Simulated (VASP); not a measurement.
Here is a VASP 6.6.1 calculation.

File INCAR:

```
SYSTEM = ZrS2
PREC = Accurate
ENCUT = 500
EDIFF = 1E-6
ISMEAR = 0
SIGMA = 0.05
LREAL = .FALSE.
LASPH = .TRUE.
NELM = 120
ALGO = Normal
ISIF = 2
LWAVE = .FALSE.
LCHARG = .FALSE.
GGA = PE
IVDW = 12
NBANDS = 19
GGA_COMPAT = .FALSE.
```

KPOINTS

```
regular mesh
0
G
  12 12 6
  0 0 0
```

File POSCAR:

```
ZrS2
1.0
    3.5441442378      0.0000000000      0.0000000000
   -1.7720721189      3.1480194304      0.0000000000
    0.0000000000      0.0000000000      5.7227453969
Zr S
1 2
Direct
    0.0000000000      0.0000000000      0.0000000000
    0.3333333333      0.6666666667      0.2552453888
    0.6666666667      0.3333333333      0.7447546112
```

Potentials or basis: VASP PAW PBE potentials, release 64 (Zr_sv, S).

Command:

```bash
$ cat potpaw_PBE.64/Zr_sv/POTCAR potpaw_PBE.64/S/POTCAR > POTCAR
$ mpirun -np 1 vasp_std > vasp.out
```

(1) Estimate the largest force.

(2) Predict the pressure.

(3) Estimate the band gap on the k mesh.

Answers

(1) 0.287 eV/Å.

(2) 2.7 GPa.

(3) 0.59 eV (least direct gap 1.40 eV).

Caveat: the cell differs from its parent crystal (strain -0.0250 x Voigt [1, 0, 0, 0, 0, 0]); semilocal functionals underestimate gaps, and a narrow one can read as zero.

The PBE+D3(BJ) single point behind this (3 atoms in its input) needed 7.2 min of wall time on one MPI rank of Intel Xeon 8259CL. The host was shared with other jobs, which can slow a run.
